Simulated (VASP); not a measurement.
# KF (a cell with a defect) in VASP: relaxation of the atoms with PBEsol

Aim: the relaxation of the atoms of KF (a cell with a defect) with PBEsol.

Program: VASP 6.6.1. These are calculated values, not measurements. Logs are shortened: lines on timing, memory, paths and dates and some standing lists are left out, and cuts for length are marked.

## 1. The cell of the first run

The cell holds a defect, 64 atoms: a = 10.612 Å, b = 10.612 Å, c = 10.612 Å, α = 90.00°, β = 90.00°, γ = 90.00°.

## 2. Relaxation of the atoms, PBEsol

Input file INCAR:

```
PREC = Accurate
ENCUT = 520
EDIFF = 1E-7
ISMEAR = -1
SIGMA = 0.05
LREAL = Auto
LASPH = T
NELM = 120
ALGO = Normal
ISIF = 2
LWAVE = F
LCHARG = F
GGA = PS
IBRION = 2
NSW = 100
EDIFFG = -0.03
ISYM = -1
GGA_COMPAT = F
NELMIN = 4
KPAR = 1
```

Input file KPOINTS:

```
explicit points
1
Reciprocal
  0.25000000   0.25000000   0.25000000 1
```

Input file POSCAR:

```
KF
1.0
   10.6119280000      0.0000000000      0.0000000000
    0.0000000000     10.6119280000      0.0000000000
    0.0000000000      0.0000000000     10.6119280000
F K
32 32
Direct
    0.2458690000      0.0017080000      0.9989160000
    0.2499720000      0.9972970000      0.5030660000
    0.2505200000      0.5011230000      0.9988890000
    0.7518000000      0.9997540000      0.9984840000
    0.7521870000      0.0001690000      0.4967040000
    0.7498610000      0.4986800000      0.9992600000
    0.7446800000      0.4980620000      0.4977440000
    0.9978690000      0.2485860000      0.9981360000
    0.9997970000      0.2483720000      0.4998590000
    0.0005400000      0.7494410000      0.0001440000
    0.9969240000      0.7435950000      0.4973530000
    0.5012280000      0.2496280000      0.9961470000
    0.4979510000      0.2480170000      0.5000790000
    0.4992760000      0.7487470000      0.9982860000
    0.5040340000      0.7522760000      0.5009950000
    0.0012950000      0.0021710000      0.2506140000
    0.9997510000      0.9965730000      0.7497010000
    0.0017050000      0.4996640000      0.2509960000
    0.0021760000      0.5010730000      0.7486590000
    0.5004910000      0.0003980000      0.2517190000
    0.4998090000      0.0004110000      0.7485240000
    0.4983340000      0.5042740000      0.2487330000
    0.4985570000      0.4992070000      0.7478500000
    0.9998760000      0.4987660000      0.4971970000
    0.2519710000      0.2517060000      0.2492180000
    0.2515250000      0.2509080000      0.7519540000
    0.2516940000      0.7513010000      0.2485380000
    0.2481900000      0.7492930000      0.7517470000
    0.7486670000      0.2505080000      0.2469440000
    0.7495330000      0.2484030000      0.7504310000
    0.7496660000      0.7517880000      0.2521140000
    0.7470500000      0.7481710000      0.7504380000
    0.2522610000      0.5029310000      0.5009240000
    0.9972370000      0.0006500000      0.9988450000
    0.0038820000      0.9999420000      0.4974610000
    0.9981530000      0.5010370000      0.0026430000
    0.4957620000      0.9970530000      0.9993160000
    0.4970570000      0.9965110000      0.5006510000
    0.4995940000      0.5012270000      0.0039940000
    0.4979110000      0.4959580000      0.5002940000
    0.2476670000      0.2506340000      0.9981420000
    0.2505980000      0.2525850000      0.5003740000
    0.2489470000      0.7487120000      0.9997050000
    0.2452320000      0.7477450000      0.4997000000
    0.7498580000      0.2493710000      0.9993500000
    0.7498900000      0.2492700000      0.4984440000
    0.7508530000      0.7501210000      0.9975230000
    0.7474350000      0.7490420000      0.5029290000
    0.2484860000      0.0024560000      0.2499710000
    0.2487390000      0.0026420000      0.7478770000
    0.2510110000      0.4991800000      0.2489140000
    0.2514730000      0.4965190000      0.7518950000
    0.7496570000      0.9986600000      0.2471420000
    0.7515840000      0.0015880000      0.7480240000
    0.7494110000      0.5000980000      0.2501260000
    0.7493880000      0.5021990000      0.7503050000
    0.0013440000      0.2496750000      0.2485350000
    0.9993530000      0.2467300000      0.7485520000
    0.0014300000      0.7509920000      0.2502420000
    0.0002710000      0.7522900000      0.7529460000
    0.4997190000      0.2520190000      0.2503400000
    0.5016060000      0.2476320000      0.7503030000
    0.4975370000      0.7513840000      0.2479680000
    0.5019420000      0.7485640000      0.7503890000
```

Potentials or basis: VASP PAW PBE potentials, release 64 (F, K_sv).

On the command line:

```sh
> cat potpaw_PBE.64/F/POTCAR potpaw_PBE.64/K_sv/POTCAR > POTCAR
> mpirun -np 8 vasp_std > vasp.out
```

OUTCAR:

```text
PREC = Accurate
   ENCUT = 520
   EDIFF = 1E-7
   ISMEAR = -1
   LREAL = Auto
   LASPH = T
   NELM = 120
   ISIF = 2
   GGA = PS
   IBRION = 2
   NSW = 100
   EDIFFG = -0.03
   ISYM = -1
   NELMIN = 4

 ion  position               nearest neighbor table
   1  0.246  0.002  0.999-  34 2.64  41 2.64  37 2.65  50 2.66  49 2.66  43 2.68
   2  0.250  0.997  0.503-  50 2.60  35 2.61  38 2.62  44 2.65  49 2.69  42 2.71
   3  0.251  0.501  0.999-  52 2.62  43 2.63  39 2.64  51 2.65  41 2.66  36 2.68
   4  0.752  1.000  0.998-  34 2.60  53 2.64  45 2.65  47 2.65  54 2.66  37 2.72
   5  0.752  0.000  0.497-  46 2.64  53 2.65  48 2.67  54 2.67  35 2.67  38 2.71
   6  0.750  0.499  0.999-  36 2.64  56 2.64  45 2.65  39 2.66  55 2.66  47 2.67
   7  0.745  0.498  0.498-  40 2.62  55 2.63  46 2.64  48 2.66  56 2.68
   8  0.998  0.249  0.998-  34 2.63  45 2.63  58 2.65  41 2.65  57 2.66  36 2.68
   9  1.000  0.248  0.500-  35 2.64  58 2.64  46 2.65  42 2.66  57 2.67
  10  0.001  0.749  0.000-  60 2.62  43 2.64  36 2.64  47 2.65  59 2.65  34 2.67
  11  0.997  0.744  0.497-  59 2.62  44 2.64  48 2.65  60 2.71  35 2.72
  12  0.501  0.250  0.996-  62 2.61  45 2.64  39 2.67  37 2.68  41 2.69  61 2.70
  13  0.498  0.248  0.500-  42 2.63  40 2.63  61 2.65  62 2.66  38 2.67  46 2.67
  14  0.499  0.749  0.998-  39 2.63  64 2.63  37 2.64  63 2.65  43 2.66  47 2.67
  15  0.504  0.752  0.501-  48 2.58  38 2.59  64 2.65  63 2.69  40 2.72  44 2.75
  16  0.001  0.002  0.251-  35 2.62  49 2.62  57 2.63  59 2.67  53 2.67  34 2.67
  17  1.000  0.997  0.750-  60 2.59  54 2.63  50 2.64  34 2.64  58 2.65  35 2.68
  18  0.002  0.500  0.251-  36 2.64  51 2.65  57 2.65  59 2.67  55 2.68
  19  0.002  0.501  0.749-  52 2.65  60 2.67  56 2.68  36 2.70  58 2.70
  20  0.500  0.000  0.252-  38 2.64  63 2.64  53 2.64  61 2.67  49 2.67  37 2.68
  21  0.500  0.000  0.749-  62 2.62  38 2.63  37 2.66  50 2.66  54 2.67  64 2.67
  22  0.498  0.504  0.249-  39 2.60  63 2.62  51 2.63  55 2.66  40 2.67  61 2.68
  23  0.499  0.499  0.748-  52 2.62  40 2.63  64 2.65  56 2.66  62 2.67  39 2.72
  24  1.000  0.499  0.497-  33 2.68
  25  0.252  0.252  0.249-  51 2.63  61 2.63  49 2.65  57 2.66  41 2.66  42 2.67
  26  0.252  0.251  0.752-  52 2.61  41 2.61  50 2.64  62 2.65  42 2.67  58 2.68
  27  0.252  0.751  0.249-  63 2.61  43 2.64  59 2.66  49 2.67  44 2.67  51 2.68
  28  0.248  0.749  0.752-  60 2.63  43 2.63  44 2.67  52 2.68  50 2.69  64 2.69
  29  0.749  0.251  0.247-  45 2.63  61 2.64  55 2.65  46 2.67  53 2.67  57 2.68
  30  0.750  0.248  0.750-  54 2.62  62 2.63  45 2.64  58 2.65  46 2.67  56 2.69
  31  0.750  0.752  0.252-  53 2.62  48 2.66  55 2.67  59 2.67  63 2.68  47 2.70
  32  0.747  0.748  0.750-  64 2.60  56 2.61  47 2.62  48 2.63  60 2.69  54 2.69
  33  0.252  0.503  0.501-  44 2.60  40 2.61  42 2.66  52 2.66  51 2.67  24 2.68
  34  0.997  0.001  0.999-   4 2.60   8 2.63   1 2.64  17 2.64  10 2.67  16 2.67  60 3.71  53 3.72
                            45 3.72  58 3.72  54 3.73  47 3.73  57 3.74  41 3.75  59 3.76  49 3.77
  35  0.004  1.000  0.497-   2 2.61  16 2.62   9 2.64   5 2.67  17 2.68  11 2.72  49 3.69  44 3.70
                            50 3.72  59 3.72  58 3.74  57 3.74  42 3.75  54 3.77  60 3.78  46 3.78
  36  0.998  0.501  0.003-   6 2.64  18 2.64  10 2.64   3 2.68   8 2.68  19 2.70  55 3.72  47 3.73
                            57 3.73  59 3.73  43 3.74  51 3.75  41 3.75  45 3.75  60 3.76  56 3.76
  37  0.496  0.997  0.999-  14 2.64   1 2.65  21 2.66  20 2.68  12 2.68   4 2.72  63 3.71  43 3.72
                            64 3.73  49 3.74  50 3.74  62 3.75  41 3.76  53 3.77  47 3.77  61 3.80
[... 40 lines left out ...]
  58  0.999  0.247  0.749-   9 2.64   8 2.65  30 2.65  17 2.65  26 2.68  19 2.70  54 3.70  50 3.70
                            34 3.72  41 3.74  35 3.74  42 3.75  46 3.75  45 3.75  52 3.77  56 3.79
  59  0.001  0.751  0.250-  11 2.62  10 2.65  27 2.66  16 2.67  18 2.67  31 2.67  44 3.70  35 3.72
                            36 3.73  43 3.74  49 3.74  53 3.75  34 3.76  51 3.76  55 3.77  47 3.78
  60  0.000  0.752  0.753-  17 2.59  10 2.62  28 2.63  19 2.67  32 2.69  11 2.71  47 3.71  34 3.71
                            43 3.72  54 3.74  44 3.74  50 3.74  36 3.76  56 3.76  48 3.77  35 3.78
  61  0.500  0.252  0.250-  25 2.63  29 2.64  13 2.65  20 2.67  22 2.68  12 2.70  40 3.71  39 3.72
                            51 3.72  55 3.74  46 3.74  42 3.75  49 3.76  45 3.76  53 3.78  41 3.78
  62  0.502  0.248  0.750-  12 2.61  21 2.62  30 2.63  26 2.65  13 2.66  23 2.67  54 3.72  45 3.73
                            50 3.74  40 3.74  52 3.74  37 3.75  46 3.75  38 3.76  42 3.76  41 3.77
  63  0.498  0.751  0.248-  27 2.61  22 2.62  20 2.64  14 2.65  31 2.68  15 2.69  39 3.71  37 3.71
                            43 3.73  38 3.74  51 3.74  53 3.75  49 3.75  55 3.78  47 3.78  44 3.78
  64  0.502  0.749  0.750-  32 2.60  14 2.63  23 2.65  15 2.65  21 2.67  28 2.69  48 3.70  56 3.71
                            47 3.72  37 3.73  38 3.73  39 3.76  43 3.77  52 3.77  54 3.77  40 3.77

IMPORTANT INFORMATION: All symmetrisations will be switched off!
NOSYMM: (Re-)initialisation of all symmetry stuff for point group C_1.

----------------------------------------------------------------------------------------

                                     Primitive cell

  volume of cell :    1195.0412

  direct lattice vectors                    reciprocal lattice vectors
    10.611928000  0.000000000  0.000000000     0.094233583  0.000000000  0.000000000
[... 185 lines left out ...]
   IALGO  =     38    algorithm
   IMIX   =      4    mixing-type and parameters
     AMIX     =   0.40;   BMIX     =  1.00
     AMIX_MAG =   1.60;   BMIX_MAG =  1.00
  volume/ion in A,a.u.               =      18.67       126.01
  Fermi-wavevector in a.u.,A,eV,Ry     =   1.234157  2.332219 20.723636  1.523144
  Thomas-Fermi vector in A             =   2.368859
   LORBIT       =      0    0 simple, 1 ext, 2 COOP (PROOUT), +10 PAW based schemes
   GGA     = PS    functional components
   LHFCALC =     F    Hartree Fock is set to
   AEXX    =    0.0000 exact exchange contribution
   IVDW    =     0    specifies the selected vdW correction
   LEPSILON=     F    determine dielectric tensor
   LRPA    =     F    only Hartree local field effects (RPA)
 conjugate gradient relaxation of ions
 non-spin polarized calculation
  energy-cutoff  :      520.00
  volume of cell :     1195.04
 maximum number of plane-waves:     32186
 NGX is ok and might be reduce to    80

--------------------------------------- Ionic step        1  -------------------------------------------

 number of electron     511.9999879 magnetization

 Free energy of the ion-electron system (eV)
  ---------------------------------------------------
  ext. energy  EPLUGINS =         0.00000000
  ---------------------------------------------------
  free energy    TOTEN  =      -262.61535972 eV

  energy without entropy =     -262.61535921  energy(sigma->0) =     -262.61535946

------------------------ aborting loop because EDIFF is reached ----------------------------------------

  FORCE on cell =-STRESS in cart. coord.  units (eV):
  Direction    XX          YY          ZZ          XY          YZ          ZX
  --------------------------------------------------------------------------------------
  -------------------------------------------------------------------------------------
  Total       -7.8143947      8.0681332      7.0653842     -0.4275372     -0.0975755      0.0603450
  in kB      -10.4766647     10.8168488      9.4724753     -0.5731940     -0.1308183      0.0809038
  external PRESSURE =       3.2708865 kB  Pullay stress =       0.0000000 kB
[... 275 lines left out ...]
  FREE ENERGIE OF THE ION-ELECTRON SYSTEM (eV)
  ---------------------------------------------------
  free  energy   TOTEN  =      -265.9441207681 eV

  energy  without entropy=     -265.9441207680  energy(sigma->0) =     -265.94412077

 E-fermi :   0.0039     XC(G=0):  -8.7013

 val. band max:       -1.2271513934   @ k =   0.2500   0.2500   0.2500
 cond. band min:       2.6708082989   @ k =   0.2500   0.2500   0.2500
 fundamental gap:      3.8979596923
 Fermi energy:         0.0038529279

 k-point     1 :       0.2500    0.2500    0.2500
  band No.  band energies     occupation
      1     -29.1019      2.00000
      2     -29.0378      2.00000
      3     -28.9623      2.00000
      4     -28.9529      2.00000
      5     -28.8616      2.00000
      6     -28.8474      2.00000
[... 260 lines left out ...]
    267       5.6387      0.00000
    268       5.6465      0.00000
 [bands above 268 left out]

[... ionic steps 4 to 72 ...]

--------------------------------------- Ionic step       73  -------------------------------------------

 number of electron     512.0000149 magnetization

------------------------ aborting loop because EDIFF is reached ----------------------------------------
[... 191 lines left out ...]
--------------------------------------- Ionic step       75  -------------------------------------------

 number of electron     512.0000081 magnetization

 Free energy of the ion-electron system (eV)
  ---------------------------------------------------
  ext. energy  EPLUGINS =         0.00000000
  ---------------------------------------------------
  free energy    TOTEN  =      -269.87103197 eV

  energy without entropy =     -269.87103197  energy(sigma->0) =     -269.87103197

 E-fermi :  -0.1222     XC(G=0):  -8.6819

 val. band max:       -1.3762739565   @ k =   0.2500   0.2500   0.2500
 cond. band min:       2.7773122163   @ k =   0.2500   0.2500   0.2500
 fundamental gap:      4.1535861728
 Fermi energy:        -0.1222267945

 k-point     1 :       0.2500    0.2500    0.2500
  band No.  band energies     occupation
      1     -29.0514      2.00000
      2     -29.0417      2.00000
      3     -28.9319      2.00000
      4     -28.8400      2.00000
      5     -28.8232      2.00000
      6     -28.8077      2.00000
[... 260 lines left out ...]
    267       5.6382      0.00000
    268       5.7839      0.00000
 [bands above 268 left out]

------------------------ aborting loop because EDIFF is reached ----------------------------------------

  FORCE on cell =-STRESS in cart. coord.  units (eV):
  Direction    XX          YY          ZZ          XY          YZ          ZX
  --------------------------------------------------------------------------------------
  -------------------------------------------------------------------------------------
  Total        7.9732658      7.8322884      8.0424452      0.0533853     -0.0498389      0.0775453
  in kB       10.6896612     10.5006545     10.7824092      0.0715730     -0.0668184      0.1039641
  external PRESSURE =      10.6575750 kB  Pullay stress =       0.0000000 kB
[... 79 lines left out ...]
  FREE ENERGIE OF THE ION-ELECTRON SYSTEM (eV)
  ---------------------------------------------------
  free  energy   TOTEN  =      -269.8710319696 eV

  energy  without entropy=     -269.8710319696  energy(sigma->0) =     -269.87103197

 reached required accuracy - stopping structural energy minimisation
```

Wall time 1.9 h (8 MPI ranks of Intel Xeon Platinum 8488C (Sapphire Rapids), shared host); peak memory 0.35 GiB.

Results:

```
Free energy                  : -269.8710 eV
Energy gained by relaxing    : 113.4 meV/atom
Ionic steps                  : 75
Pressure after relaxing      : 1.1 GPa
Largest force after relaxing : 0.028 eV/Å
Band gap on the k mesh       : 4.15 eV
```

Forces on the atoms (eV/Å):
```
F    0.001  0.001 -0.007
F   -0.007 -0.005  0.005
F    0.006  0.006 -0.004
F   -0.021 -0.005 -0.003
F    0.004 -0.012 -0.002
F   -0.002 -0.003  0.008
F    0.000 -0.022 -0.014
F   -0.003  0.000 -0.014
F   -0.012 -0.004 -0.005
F    0.001  0.011  0.004
F   -0.002  0.003 -0.005
F    0.002  0.002  0.002
F    0.004  0.003  0.003
F   -0.005 -0.009  0.009
F   -0.014 -0.013  0.012
F    0.001 -0.012 -0.011
F   -0.001  0.003  0.011
F    0.005  0.001  0.001
F    0.001  0.003 -0.002
F   -0.001 -0.003 -0.001
F   -0.006  0.006  0.003
F    0.012  0.006  0.006
F    0.001  0.013 -0.001
F    0.025 -0.007  0.001
F    0.007 -0.007 -0.011
F   -0.004  0.003 -0.001
F   -0.006 -0.003 -0.001
F   -0.014  0.007  0.014
F   -0.006 -0.005 -0.002
F    0.004  0.002 -0.009
F    0.008 -0.013  0.005
F    0.003 -0.001  0.007
K    0.011 -0.016 -0.018
K   -0.012  0.012  0.008
K    0.003  0.003 -0.013
K    0.003 -0.010  0.007
K   -0.008 -0.002  0.000
K   -0.006  0.001  0.006
K   -0.005 -0.001 -0.003
K   -0.004  0.008  0.013
K   -0.011 -0.003 -0.001
K    0.005 -0.006 -0.007
K   -0.005  0.008  0.000
K    0.002  0.007  0.011
K    0.006 -0.007  0.005
K    0.012  0.003 -0.013
K    0.004  0.006  0.007
K    0.027  0.009  0.000
K   -0.002  0.004 -0.004
K    0.000  0.003  0.008
K    0.010 -0.011 -0.005
K    0.002  0.012  0.004
K    0.005 -0.007 -0.006
K   -0.001  0.004  0.002
K   -0.014  0.006 -0.016
K    0.002  0.001  0.002
K    0.009 -0.013 -0.014
K    0.002 -0.005  0.001
K    0.010 -0.001 -0.009
K    0.003  0.012  0.014
K   -0.009 -0.006 -0.001
K   -0.005  0.002  0.001
K   -0.008  0.016  0.007
K   -0.004  0.024  0.012
```

The path:
```tsv
step	energy change (eV)	largest force (eV/Å)	pressure (GPa)
1	0.0000	3.3792	0.33
3	-3.3288	4.8636	1.40
5	-3.9856	1.7895	0.80
7	-4.3711	0.5581	0.73
9	-4.5338	0.6247	0.81
11	-4.6483	0.7101	0.82
13	-4.7035	0.3141	0.93
15	-4.7572	0.4977	0.89
17	-4.8225	1.1899	0.78
19	-4.8572	1.2798	0.77
21	-5.0384	1.5816	0.78
23	-4.9113	2.9944	1.45
25	-5.3541	1.6725	1.00
27	-5.4468	1.5001	1.15
29	-5.7821	0.7130	1.09
31	-5.9437	0.9089	1.10
33	-6.2662	0.5169	0.78
35	-6.3055	0.9060	0.65
37	-6.4838	0.3824	0.56
39	-6.5305	0.2304	0.58
41	-6.6050	0.1818	0.63
43	-6.6467	0.1978	0.65
45	-6.6626	0.3044	0.65
47	-6.7012	0.2488	0.61
49	-6.7293	0.3658	0.68
51	-6.7643	0.3521	0.71
53	-6.8078	0.1886	0.81
55	-6.8420	0.1730	0.84
57	-6.8995	0.1879	0.90
59	-6.9601	0.2199	0.97
61	-7.0661	0.1979	1.04
63	-7.1334	0.3831	1.05
65	-7.1700	0.2785	1.06
67	-7.1993	0.1770	1.07
69	-7.2283	0.0816	1.08
71	-7.2428	0.0563	1.06
73	-7.2509	0.0487	1.06
75	-7.2557	0.0283	1.07
```

Final structure:
```cif
data_structure
_symmetry_space_group_name_H-M 'P 1'
_symmetry_Int_Tables_number 1
_cell_length_a 10.6119
_cell_length_b 10.6119
_cell_length_c 10.6119
_cell_angle_alpha 90.000
_cell_angle_beta 90.000
_cell_angle_gamma 90.000
_cell_volume 1195.04
loop_
_atom_site_label
_atom_site_type_symbol
_atom_site_fract_x
_atom_site_fract_y
_atom_site_fract_z
_atom_site_occupancy
F1 F 0.25738 0.00062 0.00115 1
F2 F 0.25971 0.99866 0.50157 1
F3 F 0.25905 0.50148 0.99883 1
F4 F 0.75825 0.99787 0.99745 1
F5 F 0.75494 0.00171 0.50314 1
F6 F 0.75503 0.50354 0.00054 1
F7 F 0.74148 0.53346 0.53201 1
F8 F 0.00894 0.25288 0.00233 1
F9 F 0.03336 0.24189 0.52355 1
F10 F 0.00805 0.75327 0.99866 1
F11 F 0.01121 0.75265 0.50220 1
F12 F 0.50066 0.25256 0.99731 1
F13 F 0.50007 0.25614 0.50249 1
F14 F 0.50533 0.75018 0.99848 1
F15 F 0.49743 0.74902 0.49831 1
F16 F 0.00842 0.00203 0.25354 1
F17 F 0.00833 0.99876 0.75345 1
F18 F 0.03026 0.52257 0.24120 1
F19 F 0.01118 0.50202 0.75275 1
F20 F 0.50064 0.99795 0.25204 1
F21 F 0.50558 0.99933 0.74913 1
F22 F 0.49942 0.50275 0.25495 1
F23 F 0.49684 0.49895 0.74772 1
F24 F 0.86355 0.37319 0.37607 1
F25 F 0.25626 0.25697 0.25708 1
F26 F 0.25975 0.25295 0.75188 1
F27 F 0.25927 0.75130 0.25318 1
F28 F 0.25705 0.74366 0.74343 1
F29 F 0.73027 0.22575 0.22367 1
F30 F 0.75479 0.25128 0.75300 1
F31 F 0.75412 0.75320 0.25052 1
F32 F 0.75577 0.75513 0.75439 1
K1 K 0.98311 0.50333 0.50372 1
K2 K 0.00556 0.00272 0.00311 1
K3 K 0.00419 0.00443 0.50330 1
K4 K 0.00405 0.50302 0.00361 1
K5 K 0.50973 0.00268 0.00206 1
K6 K 0.50887 0.00070 0.49919 1
K7 K 0.50894 0.50000 0.00054 1
K8 K 0.52028 0.50201 0.50058 1
K9 K 0.25496 0.24890 0.00362 1
K10 K 0.26131 0.23416 0.50339 1
K11 K 0.25602 0.75310 0.00013 1
K12 K 0.25407 0.76538 0.49778 1
K13 K 0.75636 0.24990 0.99672 1
K14 K 0.74790 0.24396 0.50765 1
K15 K 0.75729 0.75272 0.00107 1
K16 K 0.75510 0.76106 0.50175 1
K17 K 0.25465 0.00326 0.24937 1
K18 K 0.25616 0.00010 0.75325 1
K19 K 0.25950 0.50335 0.23429 1
K20 K 0.25394 0.49767 0.76545 1
K21 K 0.75598 0.99837 0.24920 1
K22 K 0.75756 0.00146 0.75272 1
K23 K 0.75057 0.50536 0.24456 1
K24 K 0.75629 0.50257 0.75991 1
K25 K 0.00319 0.25343 0.25384 1
K26 K 0.00591 0.25083 0.75641 1
K27 K 0.00465 0.75615 0.25115 1
K28 K 0.00412 0.75080 0.75049 1
K29 K 0.50272 0.24988 0.24901 1
K30 K 0.50720 0.24966 0.75240 1
K31 K 0.50719 0.75211 0.24846 1
K32 K 0.50837 0.74872 0.74847 1
```

Levels at points of the mesh, in eV from the valence-band top:
| k point | band 252 | band 253 | band 254 | band 255 | band 256 | band 257 | band 258 | band 259 | band 260 | band 261 |
| --- | --- | --- | --- | --- | --- | --- | --- | --- | --- | --- |
| (0.25, 0.25, 0.25) | -0.94 | -0.94 | -0.20 | -0.16 | 0.00 | 4.15 | 5.38 | 5.98 | 6.03 | 6.47 |

Caveat: the PAW data sets were made with another functional, which shifts forces and pressure a little.
